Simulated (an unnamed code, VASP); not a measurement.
Ba in VASP and in the unnamed code

INCAR

```
SYSTEM = Ba
PREC = Accurate ; ENCUT = 520
EDIFF = 1E-6 ; ISMEAR = -1
SIGMA = 0.1 ; LREAL = .False.
LASPH = .True. ; NELM = 60
ALGO = Normal ; ISIF = 2
LWAVE = .False. ; LCHARG = .False.
GGA = PE ; NBANDS = 11
```

KPOINTS

```
regular mesh
0
Gamma
  14 14 14
  0 0 0
```

POSCAR

```
Ba
1.0
    0.0000000000      3.2193970207      3.2193970207
    3.2193970207      0.0000000000      3.2193970207
    3.2193970207      3.2193970207      0.0000000000
Ba
1
Direct
    0.0000000000      0.0000000000      0.0000000000
```

Input for the unnamed code:

```yaml
crystal:
  lattice:
    - [0.0, 3.2193970207, 3.2193970207]
    - [3.2193970207, 0.0, 3.2193970207]
    - [3.2193970207, 3.2193970207, 0.0]
  atoms:
    - { symbol: Ba, position: [0.0, 0.0, 0.0] }
hamiltonian:
  xc: pbe
  pseudopotentials:
    kind: paw
    paw:
      Ba: "pseudopotentials/Ba.paw"
basis:
  ecutwfc: 420
  fft_grid_basis: typed
kpoints:
  mp_grid: { grid: [14, 14, 14], shift: [0, 0, 0] }
magnetization:
  spin_polarized: false
scf:
  occupations: { method: fermi_dirac, width: 0.1 }
output:
  stress: true
```

Alike in both runs: task single point; functional PBE; k mesh 14 × 14 × 14; occupations fermi-dirac, width 0.1 eV; no spin polarisation.

|  | VASP | unnamed code |
| --- | --- | --- |
| version | VASP 6.6.1 | unnamed code |
| potentials or method | VASP PAW PBE potentials, release 64 (Ba_sv) | plane waves (420 eV) with PAW, scalar-relativistic |
| plane-wave cutoff (eV) | 520 | 420 |
| valence electrons in the cell | 10 | 10 |

```tsv
	VASP	unnamed code	unnamed code less VASP
pressure (GPa)	-0.3	-0.3	-0.04
```

With one functional, cell and mesh, what is left measures potentials, basis and numerics.

Neither program's run includes spin-orbit coupling.
